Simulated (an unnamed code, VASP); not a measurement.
# One calculation of Mn, two programs

The input INCAR:

```
  PREC = Accurate
  ENCUT = 520
  EDIFF = 1E-6
  ISMEAR = -1
  SIGMA = 0.05
  LREAL = False
  LASPH = True
  NELM = 150
  ALGO = Normal
  ISIF = 2
  LWAVE = False
  LCHARG = True
  ISPIN = 2
  MAGMOM = -0.785 -0.785
  LORBIT = 11
  LMAXMIX = 4
  GGA = PE
  LELF = True
  LVHAR = True
  NBANDS = 24
```

The input KPOINTS:

```
Automatic mesh
0
Gamma
  13 13 13
```

Contents of POSCAR:

```
Mn
1.0
    2.8900974555      0.0000000000      0.0000000000
    0.0000000000      2.8900974555      0.0000000000
    0.0000000000      0.0000000000      2.8900974555
Mn
2
Direct
    0.0000000000      0.0000000000      0.0000000000
    0.5000000000      0.5000000000      0.5000000000
```

Input for the unnamed code:

```yaml
crystal:
  lattice:
    - [2.8900974555, 0.0, 0.0]
    - [0.0, 2.8900974555, 0.0]
    - [0.0, 0.0, 2.8900974555]
  atoms:
    - { symbol: Mn, position: [0.0, 0.0, 0.0], spin: -0.785 }
    - { symbol: Mn, position: [0.5, 0.5, 0.5], spin: -0.785 }
hamiltonian:
  xc: pbe
  pseudopotentials:
    kind: paw
    paw:
      Mn: "pseudopotentials/Mn.paw"
basis:
  ecutwfc: 420
  fft_grid_basis: typed
kpoints:
  mp_grid: { grid: [13, 13, 13], shift: [0, 0, 0] }
magnetization:
  spin_polarized: true
scf:
  occupations: { method: fermi_dirac, width: 0.05 }
  lower_state_search: "off"
output:
  stress: true
```

Alike in both runs: task single point; functional PBE; k mesh 13 × 13 × 13; occupations fermi-dirac, width 0.05 eV; collinear spin.

|  | VASP | unnamed code |
| --- | --- | --- |
| version | VASP 6.6.1 | unnamed code |
| potentials or method | VASP PAW PBE potentials, release 64 (Mn_pv) | plane waves (420 eV) with PAW, scalar-relativistic |
| plane-wave cutoff (eV) | 520 | 420 |
| valence electrons in the cell | 26 | 30 |

VASP gave:

* pressure (GPa): -19.5
* net moment per atom (μB): 1.04
* size of the moment on the site where the two differ most (μB): 1.04

Q: Estimate the unnamed code's values.

A: Pressure (GPa): -19.6; net moment per atom (μB): 1.03; size of the moment on the site where the two differ most (μB): 1.03.

Site moments also hang on the region over which each program counts them. The functional is the same, so the differences come from potentials, cutoffs and numerics. VASP's potentials hold 26 valence electrons a cell and the unnamed code's 30, so a difference there can come from the potentials and not from the codes.

Cost of the runs:

|  | unnamed code | VASP |
| --- | --- | --- |
| wall time | 11 s | not given |
| run on | 1 thread | 1 core |
| processor | Intel Xeon Platinum 8259CL (Skylake/Cascade Lake) | Intel Xeon 6975P-C (Granite Rapids) |
| launch command | `dft run input.yaml --threads 1 --pin off --max-ram 3584MiB --backend cpu --events-out ev --progress --plain --runs-dir out` | `mpirun -np 1 vasp_std > vasp.out` |

Each run was timed once on a shared host, so it is rough. A run may also have computed things that aren't shown. The unnamed code was a development build.
